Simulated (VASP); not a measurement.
# Ta (P6_3/mmc) in VASP: single point with PBEsol

Aim: the single point of Ta with PBEsol.

All numbers are computed with VASP 6.6.1; they aren't measurements. Logs are shortened: lines on timing, memory, paths and dates and some standing lists are left out, and cuts for length are marked.

## 1. The cell of the first run

It takes space group P6_3/mmc (No. 194, hexagonal). Conventional cell: a = 2.343 Å, b = 2.343 Å, c = 3.931 Å, α = 90.00°, β = 90.00°, γ = 120.00°. Ta (site symmetry -6m2) has 12 Ta at 2.34 to 2.39 Å within 3.1 Å.

This isn't the form of Ta at room conditions, which is bcc.

## 2. Single point, PBEsol

File INCAR:

```
PREC = Accurate
ENCUT = 500
EDIFF = 1E-6
ISMEAR = -1
SIGMA = 0.1
LREAL = False
LASPH = True
NELM = 120
ALGO = Normal
ISIF = 2
LWAVE = False
LCHARG = False
GGA = PS
NBANDS = 18
GGA_COMPAT = False
```

File KPOINTS:

```
Automatic mesh
0
Gamma
  19 19 10
```

File POSCAR:

```
Ta
1.0
    2.3428534748      0.0000000000      0.0000000000
   -1.1714267374      2.0289706265      0.0000000000
    0.0000000000      0.0000000000      3.9314932732
Ta
2
Direct
    0.3333333333      0.6666666667      0.2500000000
    0.6666666667      0.3333333333      0.7500000000
```

Potentials or basis: VASP PAW PBE potentials, release 64 (Ta_pv).

Command:

```
> cat potpaw_PBE.64/Ta_pv/POTCAR > POTCAR
> mpirun -np 1 vasp_std > vasp.out
```

OUTCAR:

```text
PREC = Accurate
   ENCUT = 500
   EDIFF = 1E-6
   ISMEAR = -1
   LREAL = False
   LASPH = True
   NELM = 120
   ISIF = 2
   GGA = PS

 ion  position               nearest neighbor table
   1  0.333  0.667  0.250-   2 2.39   2 2.39   2 2.39   2 2.39   2 2.39   2 2.39   2 3.34   2 3.34
                             2 3.34   2 3.34   2 3.34   2 3.34
   2  0.667  0.333  0.750-   1 2.39   1 2.39   1 2.39   1 2.39   1 2.39   1 2.39   1 3.34   1 3.34
                             1 3.34   1 3.34   1 3.34   1 3.34

  LATTYP: Found a hexagonal cell.
 ALAT       =     2.3428534748
 C/A-ratio  =     1.6780790244

  Lattice vectors:

 A1 = (   2.3428534748,   0.0000000000,   0.0000000000)
 A2 = (  -1.1714267374,   2.0289706265,   0.0000000000)
 A3 = (   0.0000000000,   0.0000000000,   3.9314932732)

Analysis of symmetry for initial positions (statically):
=====================================================================
 Subroutine PRICEL returns:
 Original cell was already a primitive cell.

 Routine SETGRP: Setting up the symmetry group for a
 hexagonal supercell.

 Subroutine GETGRP returns: Found 24 space group operations
 (whereof 12 operations were pure point group operations)
 out of a pool of 24 trial point group operations.

The static configuration has the point symmetry D_3d.
 The point group associated with its full space group is D_6h.

Analysis of symmetry for dynamics (positions and initial velocities):
=====================================================================
 Subroutine PRICEL returns:
 Original cell was already a primitive cell.

 Routine SETGRP: Setting up the symmetry group for a
 hexagonal supercell.

 Subroutine GETGRP returns: Found 24 space group operations
 (whereof 12 operations were pure point group operations)
 out of a pool of 24 trial point group operations.

The dynamic configuration has the point symmetry D_3d.
 The point group associated with its full space group is D_6h.

 Subroutine INISYM returns: Found 24 space group operations
 (whereof 12 operations are pure point group operations),
 and found     1 'primitive' translations

----------------------------------------------------------------------------------------

                                     Primitive cell

  volume of cell :      18.6887

  direct lattice vectors                    reciprocal lattice vectors
     2.342853475  0.000000000  0.000000000     0.426829937  0.246430379  0.000000000
    -1.171426737  2.028970627  0.000000000     0.000000000  0.492860758  0.000000000
     0.000000000  0.000000000  3.931493273     0.000000000  0.000000000  0.254356279

  length of vectors
     2.342853475  2.342853475  3.931493273     0.492860758  0.492860758  0.254356279

  position of ions in fractional coordinates (direct lattice)
     0.333333333  0.666666667  0.250000000
     0.666666667  0.333333333  0.750000000

  ion indices of the primitive-cell ions
   primitive index   ion index
                 1           1
                 2           2

----------------------------------------------------------------------------------------

 KPOINTS: Automatic mesh

Automatic generation of k-mesh.
 Grid dimensions read from file:
 generate k-points for:   19   19   10

 Generating k-lattice:

  Cartesian coordinates                     Fractional coordinates (reciprocal lattice)
     0.022464734  0.012970020  0.000000000     0.052631579  0.000000000  0.000000000
     0.000000000  0.025940040  0.000000000     0.000000000  0.052631579  0.000000000
     0.000000000  0.000000000  0.025435628     0.000000000  0.000000000  0.100000000

  Length of vectors
     0.025940040  0.025940040  0.025435628

  Shift w.r.t. Gamma in fractional coordinates (k-lattice)
     0.000000000  0.000000000  0.000000000

 Subroutine IBZKPT returns following result:
 ===========================================

 Found    240 irreducible k-points:

 Following reciprocal coordinates:
            Coordinates               Weight
  0.000000  0.000000  0.000000      1.000000
  0.052632 -0.000000  0.000000      6.000000
  0.105263 -0.000000  0.000000      6.000000
  0.157895 -0.000000  0.000000      6.000000
  0.210526  0.000000  0.000000      6.000000
  0.263158 -0.000000  0.000000      6.000000
[... 16 lines left out ...]
  0.263158  0.105263  0.000000     12.000000
  0.315789  0.105263  0.000000     12.000000
 [... further k-points ...]
   k-points           NKPTS =    240   k-points in BZ     NKDIM =    240   number of bands    NBANDS=     18
   number of dos      NEDOS =    301   number of ions     NIONS =      2
   total plane-waves  NPLWV =   9720
   dimension x,y,z NGX =    18 NGY =   18 NGZ =   30
   dimension x,y,z NGXF=    36 NGYF=   36 NGZF=   60
   ions per type =               2
   NGX,Y,Z   is equivalent  to a cutoff of  12.77, 12.77, 12.69 a.u.
   NGXF,Y,Z  is equivalent  to a cutoff of  25.55, 25.55, 25.37 a.u.
 SYSTEM =  unknown system
   PREC   = accura    normal or accurate (medium, high low for compatibility)
   ISTART =      0    job   : 0-new  1-cont  2-samecut
   ICHARG =      2    charge: 1-file 2-atom 10-const
   ISPIN  =      1    spin polarized calculation?
   LNONCOLLINEAR =      F non collinear calculations
   LSORBIT =      F    spin-orbit coupling
   LASPH  =      T    aspherical Exc in radial PAW
   ENCUT  =  500.0 eV  36.75 Ry    6.06 a.u.   4.27  4.27  7.17*2*pi/ulx,y,z
   NELM   =    120;   NELMIN=  2; NELMDL= -5     # of ELM steps
   EDIFF  = 0.1E-05   stopping-criterion for ELM
   LREAL  =      F    real-space projection
   EDIFFG = 0.1E-04   stopping-criterion for IOM
   NSW    =      0    number of steps for IOM
   IBRION =     -1    ionic relax: 0-MD 1-quasi-New 2-CG
   NFREE  =      0    steps in history (QN), initial steepest desc. (CG)
   ISIF   =      2    stress and relaxation
   ISYM   =      2    0-nonsym 1-usesym 2-fastsym
   POTIM  = 0.5000    time-step for ionic-motion
   TEBEG  =    0.0;   TEEND  =   0.0 temperature during run
   PSTRESS=    0.0 pullay stress
   NELECT =      22.0000    total number of electrons
   NUPDOWN=      -1.0000    fix difference up-down
   EMIN   =  10.00;   EMAX   =-10.00  energy-range for DOS
   EFERMI =   0.00;   METHOD = LEGACY
   ISMEAR =    -1;   SIGMA  =   0.10  broadening in eV -4-tet -1-fermi 0-gaus
   EFERMI_NEDOS =   21; number of points for ismear=-14 and -15
   IALGO  =     38    algorithm
   IMIX   =      4    mixing-type and parameters
     AMIX     =   0.40;   BMIX     =  1.00
     AMIX_MAG =   1.60;   BMIX_MAG =  1.00
  volume/ion in A,a.u.               =       9.34        63.06
  Fermi-wavevector in a.u.,A,eV,Ry     =   1.728580  3.266543 40.654074  2.987990
  Thomas-Fermi vector in A             =   2.803488
   LORBIT       =      0    0 simple, 1 ext, 2 COOP (PROOUT), +10 PAW based schemes
   GGA     = PS    functional components
   LHFCALC =     F    Hartree Fock is set to
   AEXX    =    0.0000 exact exchange contribution
   IVDW    =     0    specifies the selected vdW correction
   LEPSILON=     F    determine dielectric tensor
   LRPA    =     F    only Hartree local field effects (RPA)
 non-spin polarized calculation
  energy-cutoff  :      500.00
  volume of cell :       18.69
 maximum number of plane-waves:       501
 NGX is ok and might be reduce to    18

 number of electron      21.9999996 magnetization

 Free energy of the ion-electron system (eV)
  ---------------------------------------------------
  ext. energy  EPLUGINS =         0.00000000
  ---------------------------------------------------
  free energy    TOTEN  =        -9.82947233 eV

  energy without entropy =       -9.79622682  energy(sigma->0) =       -9.81284957

 E-fermi :  12.9314     XC(G=0): -16.4750

 val. band max:       12.9141887421   @ k =   0.3684   0.0000   0.0000
 cond. band min:      12.9429589900   @ k =   0.2632   0.1053   0.0000
 fundamental gap:      0.0287702479
 Fermi energy:        12.9313913820

 k-point     1 :       0.0000    0.0000    0.0000
  band No.  band energies     occupation
      1     -25.5641      2.00000
      2     -18.8831      2.00000
      3     -18.8831      2.00000
      4     -18.3588      2.00000
      5     -18.0601      2.00000
      6     -18.0601      2.00000
[... 10 lines left out ...]
     17      22.3049      0.00000
     18      22.3049      0.00000

 k-point     2 :       0.0526   -0.0000    0.0000
  band No.  band energies     occupation
      1     -25.5081      2.00000
      2     -19.1065      2.00000
      3     -18.9464      2.00000
      4     -18.3773      2.00000
      5     -18.2824      2.00000
      6     -18.0837      2.00000
[... 10 lines left out ...]
     17      22.5457      0.00000
     18      23.6966      0.00000

 k-point     3 :       0.1053   -0.0000    0.0000
  band No.  band energies     occupation
      1     -25.3419      2.00000
      2     -19.7280      2.00000
      3     -19.1210      2.00000
      4     -18.8930      2.00000
      5     -18.4352      2.00000
      6     -18.1568      2.00000
[... 10 lines left out ...]
     17      23.1254      0.00000
     18      25.9833      0.00000

 k-point     4 :       0.1579   -0.0000    0.0000
  band No.  band energies     occupation
      1     -25.0712      2.00000
      2     -20.6267      2.00000
      3     -19.7597      2.00000
      4     -19.3726      2.00000
      5     -18.5383      2.00000
      6     -18.2786      2.00000
[... 375 lines left out ...]
      4     -20.0997      2.00000
      5     -19.0205      2.00000
      6     -18.9839      2.00000
[... 10 lines left out ...]
     17      23.9252      0.00000
     18      28.2136      0.00000

 k-point    23 :       0.2632    0.1053    0.0000
  band No.  band energies     occupation
      1     -23.6219      2.00000
      2     -23.5483      2.00000
      3     -22.7417      2.00000
      4     -20.5025      2.00000
      5     -19.2656      2.00000
      6     -19.2486      2.00000
[... 10 lines left out ...]
     17      24.0976      0.00000
     18      28.1816      0.00000

 k-point    24 :       0.3158    0.1053    0.0000
  band No.  band energies     occupation
      1     -24.2634      2.00000
      2     -23.2966      2.00000
      3     -23.1067      2.00000
      4     -20.8317      2.00000
      5     -19.5979      2.00000
      6     -19.4400      2.00000
[... 10 lines left out ...]
     17      25.8676      0.00000
     18      28.2158      0.00000

 [... further k-points ...]

------------------------ aborting loop because EDIFF is reached ----------------------------------------

  FORCE on cell =-STRESS in cart. coord.  units (eV):
  Direction    XX          YY          ZZ          XY          YZ          ZX
  --------------------------------------------------------------------------------------
  -------------------------------------------------------------------------------------
  Total       53.8656987     53.8656987     53.7612624      0.0000000     -0.0000000      0.0000000
  in kB     4617.8992644   4617.8992643   4608.9459590      0.0000000     -0.0000000      0.0000000
  external PRESSURE =    4614.9148293 kB  Pullay stress =       0.0000000 kB

 VOLUME and BASIS-vectors are now :
 -----------------------------------------------------------------------------
  energy-cutoff  :      500.00
  volume of cell :       18.69
      direct lattice vectors                 reciprocal lattice vectors
     2.342853475  0.000000000  0.000000000     0.426829937  0.246430379  0.000000000
    -1.171426737  2.028970627  0.000000000     0.000000000  0.492860758  0.000000000
     0.000000000  0.000000000  3.931493273     0.000000000  0.000000000  0.254356279

 POSITION                                       TOTAL-FORCE (eV/Angst)
 -----------------------------------------------------------------------------------
     -0.00000      1.35265      0.98287        -0.000000     -0.000000      0.000000
      1.17143      0.67632      2.94862         0.000000      0.000000      0.000000
 -----------------------------------------------------------------------------------
    total drift:                                0.000000     -0.000000      0.000000

  FREE ENERGIE OF THE ION-ELECTRON SYSTEM (eV)
  ---------------------------------------------------
  free  energy   TOTEN  =        -9.8294723266 eV

  energy  without entropy=       -9.7962268215  energy(sigma->0) =       -9.81284957
```

It took 50 s on 1 thread of Intel Xeon 8481C, shared host; peak memory 0.18 GiB.

What came out:

| Property | Result |
| --- | --- |
| Free energy | -9.8295 eV |
| Pressure | 461.5 GPa |
| Band gap on the k mesh | zero (bands 11 and 12 overlap by 5.67 eV) |

Stress tensor (GPa, compression positive):
```
461.79   0.00   0.00
  0.00 461.79   0.00
  0.00   0.00 460.89
```

Caveat: the cell stands under pressure; the PAW data sets were made with another functional, which shifts forces and pressure a little; spin-orbit coupling is left out, which moves the levels of the heavy elements.

The gap in the log of VASP goes by the Fermi energy; the results here count the filled bands.